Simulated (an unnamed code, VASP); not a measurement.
In in VASP and in the unnamed code

```
CELL_PARAMETERS angstrom
3.33548 0.00000 0.00000
-1.66774 2.88861 0.00000
0.00000 0.00000 5.50914
ATOMIC_POSITIONS crystal
In 0.33333 0.66667 0.25000
In 0.67532 0.35064 0.75000
```

Alike in both runs: task single point; functional PBE; k mesh 12 × 12 × 6; occupations gaussian, width 0.05 eV; no spin polarisation.

```csv
,VASP,unnamed code
version,VASP 6.6.1,unnamed code
potentials or method,"VASP PAW PBE potentials, release 64 (In_d)","scalar-relativistic, plane waves, PAW"
plane-wave cutoff (eV),500,500
valence electrons in the cell,26,26
```

|  | VASP | unnamed code | unnamed code less VASP |
| --- | --- | --- | --- |
| gap on the k mesh at the Fermi level (eV) | none | none | - |
| pressure (GPa) | 1.5 | 1.5 | +0.04 |
| traceless stress, the component that is largest in VASP (GPa) | -0.36 | -0.36 | -0.003 |

A gap of «none» marks a metal or a gap that the smearing closes. With one functional, cell and mesh, what is left measures potentials, basis and numerics.

Cost of the runs:

|  | VASP | unnamed code |
| --- | --- | --- |
| wall time | not given | 33 s |
| run on | 1 core | 1 thread |
| processor | Intel Xeon 8259CL | Arm Neoverse N1 |
| launch command | `mpirun -np 1 vasp_std > vasp.out` | `dft run input.yaml --threads 1 --pin off --max-ram 2560MiB --backend cpu --events-out ev --progress --plain --runs-dir out` |

Each time is that of a single run on a shared host, so it is rough. A time includes anything else that the run computed. The unnamed code was a development build.
